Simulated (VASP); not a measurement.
# MoSeS in VASP: single point with PBEsol+D3(BJ)

Aim: the single point of MoSeS with PBEsol+D3(BJ).

Program: VASP 6.6.1. These are calculated values, not measurements. Logs are shortened: lines on timing, memory, paths and dates and some standing lists are left out, and cuts for length are marked.

## 1. The cell of the first run

The cell holds a slab with vacuum, 3 atoms: a = 3.124 Å, b = 3.124 Å, c = 24.540 Å, α = 90.00°, β = 90.00°, γ = 120.00°.

## 2. Single point, PBEsol+D3(BJ)

INCAR reads:

```
SYSTEM = MoSeS
ALGO = Normal ; DIPOL = 0.5 0.5 0.619
EDIFF = 1E-6 ; ENCUT = 400
GGA = PS ; GGA_COMPAT = .False.
IDIPOL = 3 ; ISIF = 2
ISMEAR = 0 ; IVDW = 12
LASPH = .True. ; LCHARG = .True.
LDIPOL = .True. ; LELF = .True.
LREAL = .False. ; LVACPOTAV = .True.
LVHAR = .True. ; LWAVE = .False.
NBANDS = 20 ; NELM = 120
NELMDL = -8 ; PREC = Accurate
SIGMA = 0.04
```

KPOINTS reads:

```
k-points
0
Gamma
  12 12 1
  0 0 0
```

POSCAR reads:

```
MoSeS
1.0
    3.1238469475      0.0000000000      0.0000000000
   -1.5619234738      2.7053308140      0.0000000000
    0.0000000000      0.0000000000     24.5400000000
S Mo Se
1 1 1
Direct
    0.0000000000      0.0000000000      0.5539767341
    0.3333333333      0.6666666667      0.6168638932
    0.0000000000      0.0000000000      0.6871377019
```

Potentials or basis: VASP PAW PBE potentials, release 64 (S, Mo_sv, Se).

The run is started by

```
> cat potpaw_PBE.64/S/POTCAR potpaw_PBE.64/Mo_sv/POTCAR potpaw_PBE.64/Se/POTCAR > POTCAR
> mpirun -np 1 vasp_std > vasp.out
```

OUTCAR:

```text
SYSTEM = MoSeS
   EDIFF = 1E-6
   ENCUT = 400
   GGA = PS
   ISIF = 2
   ISMEAR = 0
   IVDW = 12
   LASPH = .True.
   LREAL = .False.
   NELM = 120
   NELMDL = -8
   PREC = Accurate
 IVDW          = 12

 ion  position               nearest neighbor table
   1  0.000  0.000  0.554-   2 2.37   2 2.37   2 2.37
   2  0.333  0.667  0.617-   1 2.37   1 2.37   1 2.37   3 2.50   3 2.50   3 2.50
   3  0.000  0.000  0.687-   2 2.50   2 2.50   2 2.50

  LATTYP: Found a hexagonal cell.
 ALAT       =     3.1238469475
 C/A-ratio  =     7.8556985705

  Lattice vectors:

 A1 = (   3.1238469475,   0.0000000000,   0.0000000000)
 A2 = (  -1.5619234738,   2.7053308140,   0.0000000000)
 A3 = (   0.0000000000,   0.0000000000,  24.5400000000)

Analysis of symmetry for initial positions (statically):
=====================================================================
 Subroutine PRICEL returns:
 Original cell was already a primitive cell.

 Routine SETGRP: Setting up the symmetry group for a
 hexagonal supercell.

 Subroutine GETGRP returns: Found  6 space group operations
 (whereof  6 operations were pure point group operations)
 out of a pool of 24 trial point group operations.

The static configuration has the point symmetry C_3v.

Analysis of symmetry for dynamics (positions and initial velocities):
=====================================================================
 Subroutine PRICEL returns:
 Original cell was already a primitive cell.

 Routine SETGRP: Setting up the symmetry group for a
 hexagonal supercell.

 Subroutine GETGRP returns: Found  6 space group operations
 (whereof  6 operations were pure point group operations)
 out of a pool of 24 trial point group operations.

The dynamic configuration has the point symmetry C_3v.

 Subroutine INISYM returns: Found  6 space group operations
 (whereof  6 operations are pure point group operations),
 and found     1 'primitive' translations

----------------------------------------------------------------------------------------

                                     Primitive cell

  volume of cell :     207.3885

  direct lattice vectors                    reciprocal lattice vectors
     3.123846948  0.000000000  0.000000000     0.320118116  0.184820281  0.000000000
    -1.561923474  2.705330814  0.000000000     0.000000000  0.369640561  0.000000000
     0.000000000  0.000000000 24.540000000     0.000000000  0.000000000  0.040749796

  length of vectors
     3.123846948  3.123846947 24.540000000     0.369640561  0.369640561  0.040749796

  position of ions in fractional coordinates (direct lattice)
     0.000000000  0.000000000  0.553976734
     0.333333333  0.666666667  0.616863893
     0.000000000  0.000000000  0.687137702

  ion indices of the primitive-cell ions
   primitive index   ion index
                 1           1
                 2           2
                 3           3

----------------------------------------------------------------------------------------

 KPOINTS: k-points

Automatic generation of k-mesh.
 Grid dimensions read from file:
 generate k-points for:   12   12    1

 Generating k-lattice:

  Cartesian coordinates                     Fractional coordinates (reciprocal lattice)
     0.026676510  0.015401690  0.000000000     0.083333333 -0.000000000  0.000000000
     0.000000000  0.030803380  0.000000000     0.000000000  0.083333333  0.000000000
     0.000000000  0.000000000  0.040749796     0.000000000  0.000000000  1.000000000

  Length of vectors
     0.030803380  0.030803380  0.040749796

  Shift w.r.t. Gamma in fractional coordinates (k-lattice)
     0.000000000  0.000000000  0.000000000

 Subroutine IBZKPT returns following result:
 ===========================================

 Found     19 irreducible k-points:

 Following reciprocal coordinates:
            Coordinates               Weight
  0.000000  0.000000  0.000000      1.000000
  0.083333 -0.000000  0.000000      6.000000
  0.166667 -0.000000  0.000000      6.000000
  0.250000  0.000000  0.000000      6.000000
  0.333333  0.000000  0.000000      6.000000
  0.416667 -0.000000  0.000000      6.000000
[... 11 lines left out ...]
  0.333333  0.250000  0.000000     12.000000
  0.333333  0.333333  0.000000      2.000000
   k-points           NKPTS =     19   k-points in BZ     NKDIM =     19   number of bands    NBANDS=     20
   number of dos      NEDOS =    301   number of ions     NIONS =      3
   total plane-waves  NPLWV =  64000
   dimension x,y,z NGX =    20 NGY =   20 NGZ =  160
   dimension x,y,z NGXF=    40 NGYF=   40 NGZF=  320
   ions per type =               1   1   1
   NGX,Y,Z   is equivalent  to a cutoff of  10.64, 10.64, 10.84 a.u.
   NGXF,Y,Z  is equivalent  to a cutoff of  21.29, 21.29, 21.68 a.u.
 SYSTEM =  MoSeS
   PREC   = accura    normal or accurate (medium, high low for compatibility)
   ISTART =      0    job   : 0-new  1-cont  2-samecut
   ICHARG =      2    charge: 1-file 2-atom 10-const
   ISPIN  =      1    spin polarized calculation?
   LNONCOLLINEAR =      F non collinear calculations
   LSORBIT =      F    spin-orbit coupling
   LASPH  =      T    aspherical Exc in radial PAW
   ENCUT  =  400.0 eV  29.40 Ry    5.42 a.u.   5.09  5.09 40.02*2*pi/ulx,y,z
   NELM   =    120;   NELMIN=  2; NELMDL= -8     # of ELM steps
   EDIFF  = 0.1E-05   stopping-criterion for ELM
   LREAL  =      F    real-space projection
   EDIFFG = 0.1E-04   stopping-criterion for IOM
   NSW    =      0    number of steps for IOM
   IBRION =     -1    ionic relax: 0-MD 1-quasi-New 2-CG
   NFREE  =      0    steps in history (QN), initial steepest desc. (CG)
   ISIF   =      2    stress and relaxation
   ISYM   =      2    0-nonsym 1-usesym 2-fastsym
   POTIM  = 0.5000    time-step for ionic-motion
   TEBEG  =    0.0;   TEEND  =   0.0 temperature during run
   PSTRESS=    0.0 pullay stress
   NELECT =      26.0000    total number of electrons
   NUPDOWN=      -1.0000    fix difference up-down
   EMIN   =  10.00;   EMAX   =-10.00  energy-range for DOS
   EFERMI =   0.00;   METHOD = LEGACY
   ISMEAR =     0;   SIGMA  =   0.04  broadening in eV -4-tet -1-fermi 0-gaus
   EFERMI_NEDOS =   21; number of points for ismear=-14 and -15
   IALGO  =     38    algorithm
   IMIX   =      4    mixing-type and parameters
     AMIX     =   0.40;   BMIX     =  1.00
     AMIX_MAG =   1.60;   BMIX_MAG =  1.00
  volume/ion in A,a.u.               =      69.13       466.51
  Fermi-wavevector in a.u.,A,eV,Ry     =   0.819353  1.548353  9.134126  0.671339
  Thomas-Fermi vector in A             =   1.930143
   LORBIT       =      0    0 simple, 1 ext, 2 COOP (PROOUT), +10 PAW based schemes
   GGA     = PS    functional components
   LHFCALC =     F    Hartree Fock is set to
   AEXX    =    0.0000 exact exchange contribution
   IVDW    =    12    specifies the selected vdW correction
   LEPSILON=     F    determine dielectric tensor
   LRPA    =     F    only Hartree local field effects (RPA)
 non-spin polarized calculation
 Gauss-broadening in eV      SIGMA  =   0.04
  energy-cutoff  :      400.00
  volume of cell :      207.39
 maximum number of plane-waves:      3795
   NGX = 11   NGY = 11   NGZ = 81

 dipolmoment           0.000000      0.000000      0.000019 electrons x Angstroem

 number of electron      25.9999995 magnetization

 dipolmoment           0.000000      0.000000     -0.033971 electrons x Angstroem

 Free energy of the ion-electron system (eV)
  ---------------------------------------------------
  ext. energy  EPLUGINS =         0.00000000
  ---------------------------------------------------
  free energy    TOTEN  =       -22.42009844 eV

  energy without entropy =      -22.42009844  energy(sigma->0) =      -22.42009844

 E-fermi :  -2.1136     XC(G=0):  -3.3151

 val. band max:       -2.3145479462   @ k =   0.3333   0.3333   0.0000
 cond. band min:      -0.6743558755   @ k =   0.1667   0.1667   0.0000
 fundamental gap:      1.6401920707
 Fermi energy:        -2.1135671021

 k-point     1 :       0.0000    0.0000    0.0000
  band No.  band energies     occupation
      1     -62.9033      2.00000
      2     -37.1811      2.00000
      3     -36.8357      2.00000
      4     -36.8357      2.00000
      5     -16.9657      2.00000
      6     -15.5848      2.00000
[... 12 lines left out ...]
     19       3.2735      0.00000
     20       3.3103      0.00000

 k-point     2 :       0.0833   -0.0000    0.0000
  band No.  band energies     occupation
      1     -62.9000      2.00000
      2     -37.1747      2.00000
      3     -36.8669      2.00000
      4     -36.8427      2.00000
      5     -16.8504      2.00000
      6     -15.5248      2.00000
[... 12 lines left out ...]
     19       3.4191      0.00000
     20       3.4786      0.00000

 k-point     3 :       0.1667   -0.0000    0.0000
  band No.  band energies     occupation
      1     -62.8911      2.00000
      2     -37.1572      2.00000
      3     -36.9520      2.00000
      4     -36.8620      2.00000
      5     -16.5193      2.00000
      6     -15.3533      2.00000
[... 12 lines left out ...]
     19       3.8416      0.00000
     20       3.9025      0.00000

 k-point     4 :       0.2500    0.0000    0.0000
  band No.  band energies     occupation
      1     -62.8789      2.00000
      2     -37.1332      2.00000
      3     -37.0667      2.00000
      4     -36.8882      2.00000
      5     -16.0184      2.00000
      6     -15.0978      2.00000
[... 314 lines left out ...]
 k-point    18 :       0.3333    0.2500    0.0000
  band No.  band energies     occupation
      1     -62.8499      2.00000
      2     -37.2116      2.00000
      3     -37.0761      2.00000
      4     -37.0732      2.00000
      5     -14.5145      2.00000
      6     -14.2707      2.00000
[... 12 lines left out ...]
     19       5.7665      0.00000
     20       6.7988      0.00000

 k-point    19 :       0.3333    0.3333    0.0000
  band No.  band energies     occupation
      1     -62.8483      2.00000
      2     -37.1764      2.00000
      3     -37.1276      2.00000
      4     -37.0728      2.00000
      5     -14.4245      2.00000
      6     -14.1968      2.00000
[... 12 lines left out ...]
     19       4.9341      0.00000
     20       7.1646      0.00000

------------------------ aborting loop because EDIFF is reached ----------------------------------------

 Edisp (eV)   -0.83740

 E8    (eV) :    -0.5608

  FORCE on cell =-STRESS in cart. coord.  units (eV):
  Direction    XX          YY          ZZ          XY          YZ          ZX
  --------------------------------------------------------------------------------------
  -------------------------------------------------------------------------------------
  Total       1.53923     1.53923     0.17411    -0.00000     0.00000    -0.00000
  in kB      11.89130    11.89130     1.34507    -0.00000     0.00000    -0.00000
  external pressure =        8.38 kB  Pullay stress =        0.00 kB

 VOLUME and BASIS-vectors are now :
 -----------------------------------------------------------------------------
  energy-cutoff  :      400.00
  volume of cell :      207.39
      direct lattice vectors                 reciprocal lattice vectors
     3.123846948  0.000000000  0.000000000     0.320118116  0.184820281  0.000000000
    -1.561923474  2.705330814  0.000000000     0.000000000  0.369640561  0.000000000
     0.000000000  0.000000000 24.540000000     0.000000000  0.000000000  0.040749796

 POSITION                                       TOTAL-FORCE (eV/Angst)
 -----------------------------------------------------------------------------------
      0.00000      0.00000     13.59459         0.000000     -0.000000     -0.120493
     -0.00000      1.80355     15.13784        -0.000000      0.000000      0.059010
      0.00000      0.00000     16.86236         0.000000      0.000000      0.061483
 -----------------------------------------------------------------------------------
    total drift:                                0.000000     -0.000000     -0.000442

  FREE ENERGIE OF THE ION-ELECTRON SYSTEM (eV)
  ---------------------------------------------------
  free  energy   TOTEN  =       -23.2574954968 eV

  energy  without entropy=      -23.2574954968  energy(sigma->0) =      -23.25749550

 vacuum level on the upper side and lower side of the slab         2.900         3.627
```

Wall time 2.2 min (1 thread of AMD EPYC 7R43 (Zen 3), shared host); peak memory 0.24 GiB.

Results:

| Quantity | Value |
| --- | --- |
| Free energy | -23.2575 eV |
| Largest force | 0.120 eV/Å |
| Band gap on the k mesh | 1.64 eV (least direct gap 2.00 eV) |
| Dispersion energy per atom | -0.279 eV |

Forces in eV/Å, atoms in the order of the input:
```
S    0.000  0.000 -0.120
Mo   0.000  0.000  0.059
Se   0.000  0.000  0.061
```

Caveat: the PAW data sets were made with another functional, which shifts forces and pressure a little.
